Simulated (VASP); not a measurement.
# Si2H10O in VASP: a series of runs, part 2 of 2

VASP 6.6.1. Earlier steps stand in the parts before.

## (3) Single point, PBEsol

INCAR reads:

```
PREC = Accurate
ENCUT = 520
EDIFF = 1E-6
ISMEAR = -1
SIGMA = 0.05
LREAL = Auto
LASPH = T
NELM = 100
ALGO = Normal
ISIF = 2
LWAVE = F
LCHARG = T
GGA = PS
LELF = T
LVHAR = T
NBANDS = 61
```

KPOINTS reads:

```
regular mesh
0
Gamma
  1 1 1
```

POSCAR reads:

```
Si2H10O
1.0
    8.6267060000      0.0000000000      0.0000000000
    0.0000000000      8.6267060000      0.0000000000
    0.0000000000      0.0000000000      8.6267060000
O H Si
3 30 6
Direct
    0.6952827649      0.7160902435      0.1009423527
    0.7676974270      0.3864510973      0.2039944331
    0.8533848261      0.8257149368      0.4011844150
    0.5937608167      0.6447536290      0.0944276993
    0.7785474548      0.6713570626      0.0289334075
    0.7907653280      0.2743457352      0.2035191648
    0.6725626212      0.3772355288      0.1376307481
    0.7503791134      0.7828596454      0.3683213500
    0.8232226762      0.7944747393      0.5077952118
    0.3113934797      0.4740975292      0.7127633653
    0.5575245059      0.3829387486      0.8929364232
    0.5977832095      0.5618366964      0.7220600772
    0.4308597047      0.6676244676      0.9014217014
    0.6263456759     -0.0521983710      0.5132550014
    0.4969915516      0.1772403047      0.4341865829
    0.3516869591      0.0363870057      0.6412992398
    0.5595067225      0.1794195838      0.6862526670
    0.5057318518      1.0464364962      0.1735308935
    0.2954546034      1.1933987318      0.0251428529
    0.3573090355      0.8994278929     -0.0284349554
    0.2269000474      0.9706833640      0.1909535343
    0.1015567240      0.0909385344      0.5959748715
   -0.0006027793      0.3186963831      0.7327710020
    0.2518922054      0.2887776632      0.5812067781
    0.0044976611      0.3229969817      0.4333867411
    1.1047206199      0.9370320491      0.8984078048
    1.0085309503      0.6605649943      0.8597951524
    0.9849182295      0.8211593162      1.1155010962
    0.8282303813      0.8974456763      0.8530718446
    0.2049913374      0.5496535990      0.0611936932
    0.1214716254      0.6360017369      0.3103965755
    0.1790022750      0.3863351782      0.2708102026
    0.4116635017      0.5487262461      0.2483450810
    0.4689275373      0.5276985213      0.8196523679
    0.5043755983      0.0709077138      0.5633668285
    0.3543878741      1.0299875758      0.0975922907
    0.0632802370      0.2557754953      0.5783088006
    0.9714136543      0.8437287651      0.9338674576
    0.2239904779      0.5339117851      0.2324989399
```

Potentials or basis: VASP PAW PBE potentials, release 64 (O, H, Si).

Launch:

```bash
cat potpaw_PBE.64/O/POTCAR potpaw_PBE.64/H/POTCAR potpaw_PBE.64/Si/POTCAR > POTCAR
mpirun -np 1 vasp_gam > vasp.out
```

Wall time 67 s (1 thread of AMD EPYC 9R45 (Zen 5), shared host); peak memory 0.48 GiB.

The run converged. Its results:

- Free energy: -151.5458 eV
- Pressure: -1.1 GPa
- Largest force: 3.553 eV/Å
- Band gap on the k mesh: 4.79 eV

Forces in eV/Å, atoms in the order of the input:
```
O   -1.518 -1.930 -0.890
O   -1.127 -1.205 -0.977
O   -2.093 -1.065  1.083
H    2.815  1.673 -0.099
H   -1.617  0.116  1.269
H    0.445  0.377  0.390
H    0.698  0.677  0.566
H    0.940  0.456 -1.465
H    1.330  0.543  0.253
H    1.897  0.501  1.323
H   -1.071  0.945  0.206
H    0.914  0.640 -1.191
H   -0.182  0.685  0.976
H   -0.805  0.363  0.558
H   -0.403  0.428 -0.901
H    0.132 -0.621 -0.582
H    0.591 -0.089  0.210
H    0.315  0.040  0.263
H    0.630 -1.408  0.545
H    0.292  0.890  0.481
H   -0.371 -0.066  0.854
H   -0.757 -0.764 -0.240
H    0.047 -0.149 -0.753
H   -1.715  0.311 -0.110
H   -0.469 -0.098 -0.183
H    0.776  0.694 -0.527
H   -0.497  2.046  0.795
H   -0.571  0.235 -1.222
H   -0.062  0.156  0.273
H   -0.129  0.105 -0.131
H   -0.568  1.256  0.862
H   -0.506 -2.580  0.644
H   -1.550  0.082  0.227
Si  -1.453 -2.669 -1.259
Si   0.504 -0.082  0.804
Si  -0.747  0.551 -2.149
Si   2.594  0.630  1.348
Si   0.417 -2.871  0.462
Si   2.873  1.197 -1.714
```

Stress tensor (GPa, compression positive):
```
-2.61  0.60 -0.52
 0.60 -0.42 -0.78
-0.52 -0.78 -0.29
```

Levels at points of the mesh, in eV from the valence-band top:
| k point | band 33 | band 34 | band 35 | band 36 | band 37 | band 38 | band 39 | band 40 |
| --- | --- | --- | --- | --- | --- | --- | --- | --- |
| (0.00, 0.00, 0.00) | -0.44 | -0.31 | -0.04 | 0.00 | 4.79 | 5.13 | 5.57 | 5.62 |

Caveat: the k points lie up to 0.73 Å⁻¹ apart; the PAW data sets were made with another functional, which shifts forces and pressure a little.

## (4) Single point, PBEsol

INCAR reads:

```
SYSTEM = Si2H10O
PREC = Accurate
ENCUT = 520
EDIFF = 1E-6
ISMEAR = -1
SIGMA = 0.05
LREAL = Auto
LASPH = .TRUE.
NELM = 80
ALGO = Normal
ISIF = 2
LWAVE = .FALSE.
LCHARG = .FALSE.
GGA = PS
NBANDS = 61
```

KPOINTS reads:

```
Automatic mesh
0
G
  1 1 1
  0 0 0
```

POSCAR reads:

```
Si2H10O
1.0
    8.6267060000      0.0000000000      0.0000000000
    0.0000000000      8.6267060000      0.0000000000
    0.0000000000      0.0000000000      8.6267060000
O H Si
3 30 6
Direct
    0.6113457443      0.6955377870      0.0665027880
    0.7044287820      0.3954232357      0.2099758587
    0.8312790537      0.8377937071      0.2755165181
    0.6874814095      0.7035941644     -0.0114759910
    0.6769443632      0.7093089761      0.1719312099
    0.7425429822      0.4369686413      0.1174956003
    0.6611793656      0.3069074105      0.1582063884
    0.8050349693      0.8343161341      0.3860569724
    0.9234695143      0.7740150180      0.2922668281
    0.3122744649      0.4360181047      0.7481302829
    0.4493372094      0.5060216495      0.9773371203
    0.5960096473      0.4019494811      0.6948422724
    0.5511025877      0.6593942114      0.7610552626
    0.4737845477     -0.1163364093      0.5517169589
    0.6030343447      0.0767732203      0.4367483950
    0.3319343443      0.0879246377      0.5682354308
    0.5870606927      0.1261431652      0.7040694328
    0.3985182757      1.1793029692      0.0652972293
    0.1354746528      1.0957832572      0.1970392871
    0.2816370466      0.9238404554      0.0108036602
    0.4216093605      1.0169350851      0.2707058755
    0.0231838201      0.1032259590      0.6062221200
    0.0337208663      0.3301839659      0.7635822990
    0.1925184421      0.3619457995      0.4994490365
   -0.0765181983      0.3149406042      0.5163268576
    1.0643807729      0.8582070607      0.7974538601
    0.9685736363      0.6196919195      0.9636354827
    0.9513596499      0.8813908808      1.0857794389
    0.8178556218      0.8786320062      0.8560741493
    0.3176994788      0.4386610602      0.1662743578
    0.2415754055      0.5429534749      0.4083598073
    0.5058129951      0.5812299619      0.3487194301
    0.2751455770      0.7373961742      0.2375182370
    0.4954150518      0.5053145430      0.7976045550
    0.5142634976      0.0551079404      0.5633204609
    0.3019228892      1.0492996979      0.1515874078
    0.0605097705      0.2717607393      0.5958125848
    0.9630211114      0.8082691122      0.9183458901
    0.3467488054      0.5624047000      0.2798403006
```

Launch:

```bash
cat potpaw_PBE.64/O/POTCAR potpaw_PBE.64/H/POTCAR potpaw_PBE.64/Si/POTCAR > POTCAR
mpirun -np 1 vasp_gam > vasp.out
```

Wall time 60 s (1 thread of AMD EPYC 9R45 (Zen 5), shared host); peak memory 0.49 GiB.

The run converged. Its results:

```yaml
Free_energy: -150.5636 eV
Pressure: -0.5 GPa
Largest_force: 4.778 eV/Å
Band_gap_on_the_k_mesh: 4.25 eV
```

Forces in eV/Å, atoms in the order of the input:
```
O    0.339  0.194  4.150
O   -0.353 -0.852  1.395
O    0.144 -0.750  1.418
H    1.272  0.360 -1.408
H   -1.419  0.017 -2.615
H    1.190  1.980 -1.746
H   -0.824 -1.299  0.416
H   -0.949  0.637  0.109
H    0.519 -0.152 -0.939
H    1.984  1.211  0.035
H    1.130 -0.575 -1.450
H    0.019 -0.053  0.890
H   -0.134  0.927 -0.347
H    0.729  0.004  0.474
H    1.770  1.000 -2.846
H    1.348  0.549 -0.327
H    0.019 -0.377  0.029
H   -0.939 -0.445  0.416
H    0.840 -0.061  0.109
H    0.265  0.958  1.497
H   -0.353 -0.483  0.363
H    0.750 -0.387 -0.124
H    0.428 -0.115 -0.657
H   -0.834 -1.223  0.995
H   -1.423  0.721 -0.839
H    1.319  0.175 -0.571
H   -0.212  1.835 -0.881
H    0.834 -0.168 -1.495
H   -0.577 -0.585 -0.165
H    0.066 -0.114 -0.269
H   -0.602 -0.481  0.872
H   -0.220 -0.121 -0.291
H    0.869 -1.758 -0.040
Si  -3.078 -1.791  0.537
Si  -3.706 -1.236  2.750
Si   0.225  0.047 -2.621
Si   0.852  0.848  0.687
Si  -1.040 -1.175  2.563
Si  -0.243  2.739 -0.077
```

Stress tensor (GPa, compression positive):
```
-0.72 -0.18 -0.83
-0.18 -0.86 -1.02
-0.83 -1.02  0.05
```

Levels at points of the mesh, in eV from the valence-band top:
```csv
k point,band 32,band 33,band 34,band 35,band 36,band 37,band 38,band 39,band 40,band 41
"(0.00, 0.00, 0.00)",-0.98,-0.79,-0.52,-0.47,0.00,4.25,4.59,4.72,4.98,5.19
```

Caveat: the k points lie up to 0.73 Å⁻¹ apart; the PAW data sets were made with another functional, which shifts forces and pressure a little.
